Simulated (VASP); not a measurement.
# LiNbO3 (R3c) in VASP: notebook

The runs below take LiNbO3 through single point, with PBEsol.

Everything below comes from runs of VASP 6.6.1. Logs are shortened: lines on timing, memory, paths and dates and some standing lists are left out, and cuts for length are marked.

## Step 1: The cell of the first run

Symmetry: R3c, No. 161, trigonal system. The conventional cell has a = 5.152 Å, b = 5.152 Å, c = 13.869 Å, α = 90.00°, β = 90.00°, γ = 120.00°. Within 2.7 Å of Li (site symmetry 3) lie 6 O at 2.07 to 2.24 Å. Nb (site symmetry 3) has 6 O at 1.88 to 2.12 Å within 2.5 Å. Within 2.5 Å of O (site symmetry 1) lie 2 Nb at 1.88 to 2.12 Å and 2 Li at 2.07 to 2.24 Å.

## Step 2: Single point, PBEsol

File INCAR:

```
PREC = Accurate
ENCUT = 750
EDIFF = 1E-6
ISMEAR = 0
SIGMA = 0.02
LREAL = F
LASPH = T
NELM = 120
ALGO = Normal
ISIF = 2
LWAVE = F
LCHARG = T
GGA = PS
LELF = T
LVHAR = T
NBANDS = 45
GGA_COMPAT = F
```

File KPOINTS:

```
regular mesh
0
Gamma
  6 6 6
```

File POSCAR:

```
LiNbO3
1.0
    2.5758000000      1.4871388217      4.6230000005
   -2.5758000000      1.4871388217      4.6230000005
    0.0000000000     -2.9742776484      4.6229999989
Li Nb O
2 2 6
Direct
    0.7182801281      0.7182801281      0.7182801281
    0.2182801281      0.2182801281      0.2182801281
    1.0005230427      1.0005230427      1.0005230427
    0.5005230427      0.5005230427      0.5005230427
    0.2799848283      0.6411984762      0.8881985246
    0.6411984762      0.8881985246      0.2799848283
    0.8881985246      0.2799848283      0.6411984762
    0.3881985246      0.1411984762      0.7799848283
    0.7799848283      0.3881985246      0.1411984762
    0.1411984762      0.7799848283      0.3881985246
```

Potentials or basis: VASP PAW PBE potentials, release 64 (Li_sv, Nb_sv, O).

Command:

```bash
$ cat potpaw_PBE.64/Li_sv/POTCAR potpaw_PBE.64/Nb_sv/POTCAR potpaw_PBE.64/O/POTCAR > POTCAR
$ mpirun -np 1 vasp_std > vasp.out
```

OUTCAR:

```text
PREC = Accurate
   ENCUT = 750
   EDIFF = 1E-6
   ISMEAR = 0
   LREAL = F
   LASPH = T
   NELM = 120
   ISIF = 2
   GGA = PS

 ion  position               nearest neighbor table
   1  0.718  0.718  0.718-  10 2.07   9 2.07   8 2.07   5 2.24   6 2.24   7 2.24
   2  0.218  0.218  0.218-   5 2.07   7 2.07   6 2.07  10 2.24   8 2.24   9 2.24
   3  0.001  0.001  0.001-   6 1.88   7 1.88   5 1.88   8 2.12  10 2.12   9 2.12
   4  0.501  0.501  0.501-   8 1.88   9 1.88  10 1.88   6 2.12   5 2.12   7 2.12
   5  0.280  0.641  0.888-   3 1.88   2 2.07   4 2.12   1 2.24
   6  0.641  0.888  0.280-   3 1.88   2 2.07   4 2.12   1 2.24
   7  0.888  0.280  0.641-   3 1.88   2 2.07   4 2.12   1 2.24
   8  0.388  0.141  0.780-   4 1.88   1 2.07   3 2.12   2 2.24
   9  0.780  0.388  0.141-   4 1.88   1 2.07   3 2.12   2 2.24
  10  0.141  0.780  0.388-   4 1.88   1 2.07   3 2.12   2 2.24

  LATTYP: Found a trigonal (rhomboedric) cell.
 ALAT       =     5.4971316629
 COS(alpha) =     0.5608812359

  Lattice vectors:

 A1 = (   2.5758000000,   1.4871388217,   4.6230000005)
 A2 = (  -2.5758000000,   1.4871388217,   4.6230000005)
 A3 = (   0.0000000000,  -2.9742776484,   4.6229999989)

Analysis of symmetry for initial positions (statically):
=====================================================================
 Subroutine PRICEL returns:
 Original cell was already a primitive cell.

 Routine SETGRP: Setting up the symmetry group for a
 trigonal (rhombohedral) supercell.

 Subroutine GETGRP returns: Found  6 space group operations
 (whereof  3 operations were pure point group operations)
 out of a pool of 12 trial point group operations.

The static configuration has the point symmetry C_3 .
 The point group associated with its full space group is C_3v.

Analysis of symmetry for dynamics (positions and initial velocities):
=====================================================================
 Subroutine PRICEL returns:
 Original cell was already a primitive cell.

 Routine SETGRP: Setting up the symmetry group for a
 trigonal (rhombohedral) supercell.

 Subroutine GETGRP returns: Found  6 space group operations
 (whereof  3 operations were pure point group operations)
 out of a pool of 12 trial point group operations.

The dynamic configuration has the point symmetry C_3 .
 The point group associated with its full space group is C_3v.

 Subroutine INISYM returns: Found  6 space group operations
 (whereof  3 operations are pure point group operations),
 and found     1 'primitive' translations

----------------------------------------------------------------------------------------

                                     Primitive cell

  volume of cell :     106.2524

  direct lattice vectors                    reciprocal lattice vectors
     2.575800000  1.487138822  4.623000001     0.194114450  0.112072030  0.072103252
    -2.575800000  1.487138822  4.623000001    -0.194114450  0.112072030  0.072103252
     0.000000000 -2.974277648  4.622999999     0.000000000 -0.224144060  0.072103252

  length of vectors
     5.497131663  5.497131663  5.497131663     0.235455810  0.235455810  0.235455810

  position of ions in fractional coordinates (direct lattice)
     0.718280128  0.718280128  0.718280128
     0.218280128  0.218280128  0.218280128
     0.000523043  0.000523043  0.000523043
     0.500523043  0.500523043  0.500523043
     0.279984828  0.641198476  0.888198525
     0.641198476  0.888198525  0.279984828
     0.888198525  0.279984828  0.641198476
     0.388198525  0.141198476  0.779984828
     0.779984828  0.388198525  0.141198476
     0.141198476  0.779984828  0.388198525

  ion indices of the primitive-cell ions
   primitive index   ion index
                 1           1
                 2           2
                 3           3
                 4           4
                 5           5
                 6           6
                 7           7
                 8           8
                 9           9
                10          10

----------------------------------------------------------------------------------------

 KPOINTS: regular mesh

Automatic generation of k-mesh.
 Grid dimensions read from file:
 generate k-points for:    6    6    6

 Generating k-lattice:

  Cartesian coordinates                     Fractional coordinates (reciprocal lattice)
     0.032352408  0.018678672  0.012017209     0.166666667 -0.000000000 -0.000000000
    -0.032352408  0.018678672  0.012017209    -0.000000000  0.166666667 -0.000000000
     0.000000000 -0.037357343  0.012017209     0.000000000  0.000000000  0.166666667

  Length of vectors
     0.039242635  0.039242635  0.039242635

  Shift w.r.t. Gamma in fractional coordinates (k-lattice)
     0.000000000  0.000000000  0.000000000

 Subroutine IBZKPT returns following result:
 ===========================================

 Found     32 irreducible k-points:

 Following reciprocal coordinates:
            Coordinates               Weight
  0.000000  0.000000  0.000000      1.000000
  0.166667 -0.000000  0.000000      6.000000
  0.333333  0.000000  0.000000      6.000000
  0.500000  0.000000  0.000000      3.000000
  0.166667  0.166667  0.000000      6.000000
  0.333333  0.166667  0.000000     12.000000
[... 16 lines left out ...]
  0.500000  0.500000  0.166667      6.000000
 -0.333333  0.500000  0.166667     12.000000
 [... further k-points ...]
   k-points           NKPTS =     32   k-points in BZ     NKDIM =     32   number of bands    NBANDS=     45
   number of dos      NEDOS =    301   number of ions     NIONS =     10
   total plane-waves  NPLWV = 125000
   dimension x,y,z NGX =    50 NGY =   50 NGZ =   50
   dimension x,y,z NGXF=   100 NGYF=  100 NGZF=  100
   ions per type =               2   2   6
   NGX,Y,Z   is equivalent  to a cutoff of  15.12, 15.12, 15.12 a.u.
   NGXF,Y,Z  is equivalent  to a cutoff of  30.24, 30.24, 30.24 a.u.
 SYSTEM =  unknown system
   PREC   = accura    normal or accurate (medium, high low for compatibility)
   ISTART =      0    job   : 0-new  1-cont  2-samecut
   ICHARG =      2    charge: 1-file 2-atom 10-const
   ISPIN  =      1    spin polarized calculation?
   LNONCOLLINEAR =      F non collinear calculations
   LSORBIT =      F    spin-orbit coupling
   LASPH  =      T    aspherical Exc in radial PAW
   ENCUT  =  750.0 eV  55.12 Ry    7.42 a.u.  12.28 12.28 12.28*2*pi/ulx,y,z
   NELM   =    120;   NELMIN=  2; NELMDL= -5     # of ELM steps
   EDIFF  = 0.1E-05   stopping-criterion for ELM
   LREAL  =      F    real-space projection
   EDIFFG = 0.1E-04   stopping-criterion for IOM
   NSW    =      0    number of steps for IOM
   IBRION =     -1    ionic relax: 0-MD 1-quasi-New 2-CG
   NFREE  =      0    steps in history (QN), initial steepest desc. (CG)
   ISIF   =      2    stress and relaxation
   ISYM   =      2    0-nonsym 1-usesym 2-fastsym
   POTIM  = 0.5000    time-step for ionic-motion
   TEBEG  =    0.0;   TEEND  =   0.0 temperature during run
   PSTRESS=    0.0 pullay stress
   NELECT =      68.0000    total number of electrons
   NUPDOWN=      -1.0000    fix difference up-down
   EMIN   =  10.00;   EMAX   =-10.00  energy-range for DOS
   EFERMI =   0.00;   METHOD = LEGACY
   ISMEAR =     0;   SIGMA  =   0.02  broadening in eV -4-tet -1-fermi 0-gaus
   EFERMI_NEDOS =   21; number of points for ismear=-14 and -15
   IALGO  =     38    algorithm
   IMIX   =      4    mixing-type and parameters
     AMIX     =   0.40;   BMIX     =  1.00
     AMIX_MAG =   1.60;   BMIX_MAG =  1.00
  volume/ion in A,a.u.               =      10.63        71.70
  Fermi-wavevector in a.u.,A,eV,Ry     =   1.410798  2.666022 27.080374  1.990351
  Thomas-Fermi vector in A             =   2.532715
   LORBIT       =      0    0 simple, 1 ext, 2 COOP (PROOUT), +10 PAW based schemes
   GGA     = PS    functional components
   LHFCALC =     F    Hartree Fock is set to
   AEXX    =    0.0000 exact exchange contribution
   IVDW    =     0    specifies the selected vdW correction
   LEPSILON=     F    determine dielectric tensor
   LRPA    =     F    only Hartree local field effects (RPA)
 non-spin polarized calculation
 Gauss-broadening in eV      SIGMA  =   0.02
  energy-cutoff  :      750.00
  volume of cell :      106.25
 maximum number of plane-waves:      4989
 NGX is ok and might be reduce to    50

 number of electron      67.9999999 magnetization

 Free energy of the ion-electron system (eV)
  ---------------------------------------------------
  ext. energy  EPLUGINS =         0.00000000
  ---------------------------------------------------
  free energy    TOTEN  =       -83.47678589 eV

  energy without entropy =      -83.47678589  energy(sigma->0) =      -83.47678589

 E-fermi :   3.6051     XC(G=0): -11.0451

 val. band max:        3.4376815156   @ k =   0.1667   0.1667   0.1667
 cond. band min:       6.9412961735   @ k =   0.0000   0.0000   0.0000
 fundamental gap:      3.5036146579
 Fermi energy:         3.6051329779

 k-point     1 :       0.0000    0.0000    0.0000
  band No.  band energies     occupation
      1     -50.6117      2.00000
      2     -50.5961      2.00000
      3     -38.4240      2.00000
      4     -38.4211      2.00000
      5     -26.9625      2.00000
      6     -26.9625      2.00000
[... 37 lines left out ...]
     44      13.4609      0.00000
     45      13.6700      0.00000

 k-point     2 :       0.1667   -0.0000    0.0000
  band No.  band energies     occupation
      1     -50.6107      2.00000
      2     -50.5972      2.00000
      3     -38.4238      2.00000
      4     -38.4213      2.00000
      5     -26.9536      2.00000
      6     -26.9522      2.00000
[... 1048 lines left out ...]
 k-point    24 :      -0.3333    0.5000    0.1667
  band No.  band energies     occupation
      1     -50.6052      2.00000
      2     -50.6026      2.00000
      3     -38.4229      2.00000
      4     -38.4224      2.00000
      5     -26.9651      2.00000
      6     -26.9634      2.00000
[... 37 lines left out ...]
     44      12.9776      0.00000
     45      13.7852      0.00000

 [... further k-points ...]

------------------------ aborting loop because EDIFF is reached ----------------------------------------

  FORCE on cell =-STRESS in cart. coord.  units (eV):
  Direction    XX          YY          ZZ          XY          YZ          ZX
  --------------------------------------------------------------------------------------
  -------------------------------------------------------------------------------------
  Total       -0.9386375     -0.9386375     -1.0205663      0.0000000      0.0000000      0.0000000
  in kB      -14.1536903    -14.1536903    -15.3890928      0.0000000      0.0000000      0.0000000
  external PRESSURE =     -14.5654911 kB  Pullay stress =       0.0000000 kB

 VOLUME and BASIS-vectors are now :
 -----------------------------------------------------------------------------
  energy-cutoff  :      750.00
  volume of cell :      106.25
      direct lattice vectors                 reciprocal lattice vectors
     2.575800000  1.487138822  4.623000001     0.194114450  0.112072030  0.072103252
    -2.575800000  1.487138822  4.623000001    -0.194114450  0.112072030  0.072103252
     0.000000000 -2.974277648  4.622999999     0.000000000 -0.224144060  0.072103252

 POSITION                                       TOTAL-FORCE (eV/Angst)
 -----------------------------------------------------------------------------------
      0.00000     -0.00000      9.96183        -0.000000     -0.000000      0.000455
      0.00000     -0.00000      3.02733        -0.000000     -0.000000      0.000455
      0.00000     -0.00000      0.00725        -0.000000     -0.000000      0.045010
      0.00000     -0.00000      6.94175        -0.000000     -0.000000      0.045010
     -0.93041     -1.27182      8.36477         0.000582      0.012590     -0.015155
     -0.63622      1.44167      8.36477         0.010613     -0.006799     -0.015155
      1.56664     -0.16985      8.36477        -0.011194     -0.005791     -0.015155
      0.63622     -1.53260      6.05327        -0.010613     -0.006799     -0.015155
      1.00916      1.31729      6.05327         0.011194     -0.005791     -0.015155
     -1.64539      0.21532      6.05327        -0.000582      0.012590     -0.015155
 -----------------------------------------------------------------------------------
    total drift:                                0.000000      0.000000      0.000194

  FREE ENERGIE OF THE ION-ELECTRON SYSTEM (eV)
  ---------------------------------------------------
  free  energy   TOTEN  =       -83.4767858914 eV

  energy  without entropy=      -83.4767858914  energy(sigma->0) =      -83.47678589
```

Wall time 14 min (1 thread of Oxide Virtual Turin-like, shared host); peak memory 0.41 GiB.

Results:

| Property | Result |
| --- | --- |
| Free energy | -83.4768 eV |
| Pressure | -1.5 GPa |
| Largest force | 0.045 eV/Å |
| Band gap on the k mesh | 3.50 eV (least direct gap 3.51 eV) |

Forces in eV/Å, atoms in the order of the input:
```
Li   0.000  0.000  0.000
Li   0.000  0.000  0.000
Nb   0.000  0.000  0.045
Nb   0.000  0.000  0.045
O    0.001  0.013 -0.015
O    0.011 -0.007 -0.015
O   -0.011 -0.006 -0.015
O   -0.011 -0.007 -0.015
O    0.011 -0.006 -0.015
O   -0.001  0.013 -0.015
```

Caveat: the PAW data sets were made with another functional, which shifts forces and pressure a little. As with any semilocal functional, this PBEsol gap is likely too small.

[end of part 1 of 2]
